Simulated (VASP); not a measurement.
**GaAs: single point with PBE**

Crystal: GaAs.

```xyz
16
Lattice="6.6573 0.0000 0.0000 0.0000 6.6573 0.0000 0.0000 0.0000 6.6573" Properties=species:S:1:pos:R:3 pbc="T T T"
Ga   -0.1100    0.0553    0.0832
Ga    0.0030    0.0116    3.2796
Ga    0.0534    3.2581    0.1051
Ga    0.0564    3.1226    3.2987
Ga    3.2557    0.0106   -0.0968
Ga    3.4056    0.0453    3.2476
Ga    3.2912    3.3650    0.0492
Ga    3.2948    3.3127    3.3447
As    1.7306    1.6408    1.6384
As    1.6379    1.6578    5.0079
As    1.6862    5.1158    1.6771
As    1.7001    5.0896    5.0154
As    4.9406    1.6611    1.6923
As    4.8823    1.7083    5.1682
As    4.9781    4.9025    1.5542
As    5.1337    4.9777    4.8790
```

```
Program                : VASP 6.6.1
Task                   : single point
Functional             : PBE
Potentials or basis    : VASP PAW PBE potentials, release 64 (Ga_d, As)
Cutoff                 : 520 eV
k mesh                 : 2 × 2 × 2
Occupations            : fermi-dirac, width 0.02 eV
Spin                   : no spin polarisation
Dipole correction      : no
Further INCAR settings : LREAL = Auto; ALGO = Normal; EDIFF = 1e-07; NBANDS = 86
```

| Item | Value |
| --- | --- |
| Pressure | 2.5 GPa |
| Largest force | 0.356 eV/Å |
| Band gap on the k mesh | zero (band 72 reaches 7.47 eV, above the bottom of band 73 at 6.28 eV) |

Forces in eV/Å, atoms in the order of the input:
```
Ga   0.102 -0.087 -0.126
Ga  -0.021 -0.028  0.120
Ga   0.080  0.173 -0.164
Ga  -0.132  0.248  0.076
Ga   0.145 -0.061  0.152
Ga   0.020 -0.122  0.172
Ga  -0.049  0.027 -0.093
Ga  -0.007  0.130  0.088
As   0.113  0.130 -0.312
As  -0.093 -0.011  0.002
As  -0.086 -0.142  0.081
As   0.071 -0.164  0.061
As   0.092 -0.156  0.169
As  -0.028 -0.034 -0.081
As  -0.163  0.111 -0.142
As  -0.044 -0.015 -0.003
```

Stress tensor (GPa, compression positive):
```
 2.18  0.03 -0.08
 0.03  2.98 -0.28
-0.08 -0.28  2.42
```

Levels at points of the mesh, in eV from the Fermi level:
```csv
k point,band 69,band 70,band 71,band 72,band 73,band 74,band 75,band 76
"(0.00, 0.00, 0.00)",-0.74,-0.68,-0.61,1.19,1.21,1.23,1.24,1.32
"(0.50, 0.00, 0.00)",-0.81,-0.53,-0.11,-0.10,-0.01,0.04,0.55,0.62
"(0.00, 0.50, 0.00)",-0.75,-0.62,-0.18,-0.14,0.04,0.11,0.44,0.74
"(0.00, 0.00, 0.50)",-0.74,-0.58,-0.17,-0.13,0.03,0.08,0.46,0.70
"(0.50, 0.50, 0.00)",-1.01,-0.98,-0.91,-0.84,0.42,0.54,0.60,0.70
"(0.00, 0.50, 0.50)",-1.04,-0.99,-0.94,-0.90,0.30,0.46,0.61,0.65
"(0.50, 0.00, 0.50)",-1.03,-0.97,-0.96,-0.87,0.33,0.48,0.55,0.71
"(0.50, 0.50, 0.50)",-2.82,-2.74,-2.66,-2.59,1.37,1.42,1.46,1.47
```

Wall time 3.1 min on 1 thread of Intel(R) Xeon(R) 6975P-C (Granite Rapids), on a shared host, peak memory 0.41 GiB.

Caveat: the k points lie up to 0.47 Å⁻¹ apart.
